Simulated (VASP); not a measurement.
**YTi: single point with PBE**

The system is YTi.

```xyz
6
Lattice="6.4225 0.0000 0.0000 -3.2113 5.5621 0.0000 0.0000 0.0000 4.8777" Properties=species:S:1:pos:R:3 pbc="T T T"
Y     3.2113    0.0000    0.0000
Y     1.6056    2.7810    0.0000
Y    -1.6056    2.7810    0.0000
Ti    0.0000    0.0000    0.0000
Ti    0.0000    3.7081    2.4388
Ti    3.2113    1.8540    2.4388
```

| Property | Result |
| --- | --- |
| Program | VASP 6.6.1 |
| Task | single point |
| Functional | PBE |
| Potentials or basis | VASP PAW PBE potentials, release 64 (Y_sv, Ti_sv) |
| Cutoff | 550 eV |
| k mesh | 6 × 6 × 8 |
| Occupations | gaussian, width 0.1 eV |
| Spin | no spin polarisation |
| Dipole correction | no |
| Second try | not_converged |
| Further INCAR settings | ALGO = All; EDIFF = 1e-06; NBANDS = 44 |

```yaml
Pressure: -0.1 GPa
Band_gap_on_the_k_mesh: zero (an odd number of electrons rules out a gap without spin polarisation)
```

Levels at points of the mesh, in eV from the Fermi level:
```tsv
k point	band 30	band 31	band 32	band 33	band 34	band 35	band 36	band 37	band 38	band 39
(0.00, 0.00, 0.00)	-0.72	-0.72	-0.48	-0.48	-0.33	-0.08	0.11	0.11	0.56	0.56
(0.50, 0.00, 0.00)	-0.51	-0.47	-0.24	-0.19	-0.13	-0.07	-0.07	0.02	0.08	0.45
(0.00, 0.00, 0.50)	-1.44	-1.05	-1.05	0.10	0.10	0.46	0.46	0.53	0.61	0.61
(0.50, 0.00, 0.50)	-0.76	-0.60	-0.13	-0.10	-0.09	0.00	0.14	0.25	0.37	0.54
```

Wall time 4.1 min on 4 MPI ranks on Intel(R) Xeon(R) Platinum 8488C (Sapphire Rapids) (shared host), peak memory 0.7 GiB a rank.
